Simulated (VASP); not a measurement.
# Na (Fm-3m) in VASP: single point with PBE

Aim: the single point of Na with PBE.

Program: VASP 6.6.1. These are calculated values, not measurements. Logs are shortened: lines on timing, memory, paths and dates and some standing lists are left out, and cuts for length are marked.

## (1) The cell of the first run

It takes space group Fm-3m (No. 225, cubic). Conventional cell: a = 5.288 Å, b = 5.288 Å, c = 5.288 Å, α = 90.00°, β = 90.00°, γ = 90.00°. Within 4.9 Å of Na (site symmetry m-3m) lie 12 Na at 3.74 Å.

This isn't the form of Na at room conditions, which is bcc.

## (2) Single point, PBE

POSCAR reads:

```
Na
1.0
    0.0000000000      2.6440235555      2.6440235555
    2.6440235555      0.0000000000      2.6440235555
    2.6440235555      2.6440235555      0.0000000000
Na
1
Direct
    0.0000000000      0.0000000000      0.0000000000
```

INCAR.step1 reads:

```
PREC = Accurate
ENCUT = 520
EDIFF = 1E-6
ISMEAR = -1
SIGMA = 0.1
LREAL = False
LASPH = True
NELM = 60
ALGO = Normal
ISIF = 2
LWAVE = False
LCHARG = True
GGA = PE
NBANDS = 10
```

KPOINTS.step1 reads:

```
regular mesh
0
Gamma
  14 14 14
```

INCAR.step2 reads:

```
PREC = Accurate
ENCUT = 520
EDIFF = 1E-6
ISMEAR = -5
SIGMA = 0.1
LREAL = False
LASPH = True
NELM = 60
ALGO = Normal
ISIF = 2
LWAVE = False
LCHARG = False
GGA = PE
LORBIT = 11
NBANDS = 10
NEDOS = 2001
ICHARG = 11
```

KPOINTS.step2 reads:

```
regular mesh
0
Gamma
  21 21 21
```

Potentials or basis: VASP PAW PBE potentials, release 64 (Na_pv).

Launch:

```console
$ cat potpaw_PBE.64/Na_pv/POTCAR > POTCAR
$ cp INCAR.step1 INCAR
$ cp KPOINTS.step1 KPOINTS
$ mpirun -np 1 vasp_std > vasp.out
$ cp INCAR.step2 INCAR
$ cp KPOINTS.step2 KPOINTS
$ mpirun -np 1 vasp_std > vasp.out
```

OUTCAR:

```text
PREC = Accurate
   ENCUT = 520
   EDIFF = 1E-6
   ISMEAR = -5
   LREAL = False
   LASPH = True
   NELM = 60
   ISIF = 2
   GGA = PE
   LORBIT = 11
   ICHARG = 11

 ion  position               nearest neighbor table
   1  0.000  0.000  0.000-

  LATTYP: Found a face centered cubic cell.
 ALAT       =     5.2880471110

  Lattice vectors:

 A1 = (   0.0000000000,   2.6440235555,   2.6440235555)
 A2 = (   2.6440235555,   0.0000000000,   2.6440235555)
 A3 = (   2.6440235555,   2.6440235555,   0.0000000000)

Analysis of symmetry for initial positions (statically):
=====================================================================
 Subroutine PRICEL returns:
 Original cell was already a primitive cell.

 Routine SETGRP: Setting up the symmetry group for a
 face centered cubic supercell.

 Subroutine GETGRP returns: Found 48 space group operations
 (whereof 48 operations were pure point group operations)
 out of a pool of 48 trial point group operations.

The static configuration has the point symmetry O_h .

Analysis of symmetry for dynamics (positions and initial velocities):
=====================================================================
 Subroutine PRICEL returns:
 Original cell was already a primitive cell.

 Routine SETGRP: Setting up the symmetry group for a
 face centered cubic supercell.

 Subroutine GETGRP returns: Found 48 space group operations
 (whereof 48 operations were pure point group operations)
 out of a pool of 48 trial point group operations.

The dynamic configuration has the point symmetry O_h .

 Subroutine INISYM returns: Found 48 space group operations
 (whereof 48 operations are pure point group operations),
 and found     1 'primitive' translations

----------------------------------------------------------------------------------------

                                     Primitive cell

  volume of cell :      36.9680

  direct lattice vectors                    reciprocal lattice vectors
     0.000000000  2.644023556  2.644023556    -0.189105728  0.189105728  0.189105728
     2.644023556  0.000000000  2.644023556     0.189105728 -0.189105728  0.189105728
     2.644023556  2.644023556  0.000000000     0.189105728  0.189105728 -0.189105728

  length of vectors
     3.739213971  3.739213971  3.739213971     0.327540729  0.327540729  0.327540729

  position of ions in fractional coordinates (direct lattice)
     0.000000000  0.000000000  0.000000000

  ion indices of the primitive-cell ions
   primitive index   ion index
[... 83 lines left out ...]
   POTIM  = 0.5000    time-step for ionic-motion
   TEBEG  =    0.0;   TEEND  =   0.0 temperature during run
   PSTRESS=    0.0 pullay stress
   NELECT =       7.0000    total number of electrons
   NUPDOWN=      -1.0000    fix difference up-down
   EMIN   =  10.00;   EMAX   =-10.00  energy-range for DOS
   EFERMI =   0.00;   METHOD = LEGACY
   ISMEAR =    -5;   SIGMA  =   0.10  broadening in eV -4-tet -1-fermi 0-gaus
   EFERMI_NEDOS =   21; number of points for ismear=-14 and -15
   IALGO  =     38    algorithm
   IMIX   =      4    mixing-type and parameters
     AMIX     =   0.40;   BMIX     =  1.00
     AMIX_MAG =   1.60;   BMIX_MAG =  1.00
  volume/ion in A,a.u.               =      36.97       249.47
  Fermi-wavevector in a.u.,A,eV,Ry     =   0.940082  1.776497 12.024194  0.883753
  Thomas-Fermi vector in A             =   2.067458
   LORBIT       =     11    0 simple, 1 ext, 2 COOP (PROOUT), +10 PAW based schemes
   GGA     = PE    functional components
   LHFCALC =     F    Hartree Fock is set to
   AEXX    =    0.0000 exact exchange contribution
   IVDW    =     0    specifies the selected vdW correction
   LEPSILON=     F    determine dielectric tensor
   LRPA    =     F    only Hartree local field effects (RPA)
 non-spin polarized calculation
 Fermi weights with tetrahedron method with Bloechl corrections
  energy-cutoff  :      520.00
  volume of cell :       36.97
 maximum number of plane-waves:      1018

 number of electron       6.9999995 magnetization

 Free energy of the ion-electron system (eV)
  ---------------------------------------------------
  ext. energy  EPLUGINS =         0.00000000
  ---------------------------------------------------
  free energy    TOTEN  =        -1.31167975 eV

  energy without entropy =       -1.31167975  energy(sigma->0) =       -1.31167975

 E-fermi :   0.3549     XC(G=0):  -6.5090

 val. band max:        0.3275330500   @ k =   0.4762   0.1905   0.0000
 cond. band min:       0.3704460288   @ k =   0.4762   0.0952   0.0000
 fundamental gap:      0.0429129788
 Fermi energy:         0.3549494086

 k-point     1 :       0.0000    0.0000    0.0000
  band No.  band energies     occupation
      1     -24.5585      2.00000
      2     -24.5585      2.00000
      3     -24.5585      2.00000
      4      -2.9481      2.00000
      5      11.4476      0.00000
      6      11.4476      0.00000
      7      11.4476      0.00000
      8      12.5482      0.00000
      9      13.0294      0.00000
     10      13.0294      0.00000
[... 287 lines left out ...]
 k-point    24 :      -0.3810    0.0476    0.0000
  band No.  band energies     occupation
      1     -24.5901      2.00000
      2     -24.5637      2.00000
      3     -24.5628      2.00000
      4      -0.3509      2.00000
      5       2.9051      0.00000
      6       9.5630      0.00000
      7      10.6709      0.00000
      8      11.6978      0.00000
      9      11.7194      0.00000
     10      12.2766      0.00000

 [... further k-points ...]

------------------------ aborting loop because EDIFF is reached ----------------------------------------

  FORCE on cell =-STRESS in cart. coord.  units (eV):
  Direction    XX          YY          ZZ          XY          YZ          ZX
  --------------------------------------------------------------------------------------
  -------------------------------------------------------------------------------------
  Total        0.0018312      0.0018312      0.0018312      0.0000000      0.0000000      0.0000000
  in kB        0.0793639      0.0793639      0.0793639      0.0000000      0.0000000      0.0000000
  external PRESSURE =       0.0793639 kB  Pullay stress =       0.0000000 kB

 VOLUME and BASIS-vectors are now :
 -----------------------------------------------------------------------------
  energy-cutoff  :      520.00
  volume of cell :       36.97
      direct lattice vectors                 reciprocal lattice vectors
     0.000000000  2.644023556  2.644023556    -0.189105728  0.189105728  0.189105728
     2.644023556  0.000000000  2.644023556     0.189105728 -0.189105728  0.189105728
     2.644023556  2.644023556  0.000000000     0.189105728  0.189105728 -0.189105728

 POSITION                                       TOTAL-FORCE (eV/Angst)
 -----------------------------------------------------------------------------------
      0.00000      0.00000      0.00000         0.000000     -0.000000     -0.000000
 -----------------------------------------------------------------------------------
    total drift:                               -0.000000     -0.000000     -0.000000

  FREE ENERGIE OF THE ION-ELECTRON SYSTEM (eV)
  ---------------------------------------------------
  free  energy   TOTEN  =        -1.3116797460 eV

  energy  without entropy=       -1.3116797460  energy(sigma->0) =       -1.31167975

 total charge

# of ion       s       p       d       tot
------------------------------------------
    1        0.099   5.964   0.000   6.063
```

OUTCAR.step1:

```text
PREC = Accurate
   ENCUT = 520
   EDIFF = 1E-6
   ISMEAR = -1
   LREAL = False
[... 527 lines left out ...]

 POSITION                                       TOTAL-FORCE (eV/Angst)
 -----------------------------------------------------------------------------------
      0.00000      0.00000      0.00000         0.000000      0.000000     -0.000000
 -----------------------------------------------------------------------------------
    total drift:                               -0.000000     -0.000000     -0.000000

  FREE ENERGIE OF THE ION-ELECTRON SYSTEM (eV)
  ---------------------------------------------------
  free  energy   TOTEN  =        -1.3202728693 eV

  energy  without entropy=       -1.3057521885  energy(sigma->0) =       -1.31301253
```

It took 47 s on 1 thread of Intel Xeon Platinum 8259CL at 2.50GHz (Skylake/Cascade Lake), shared host; peak memory 0.2 GiB.

What came out:

```
Valence electrons inside the program's atomic spheres : Na 6.06
```
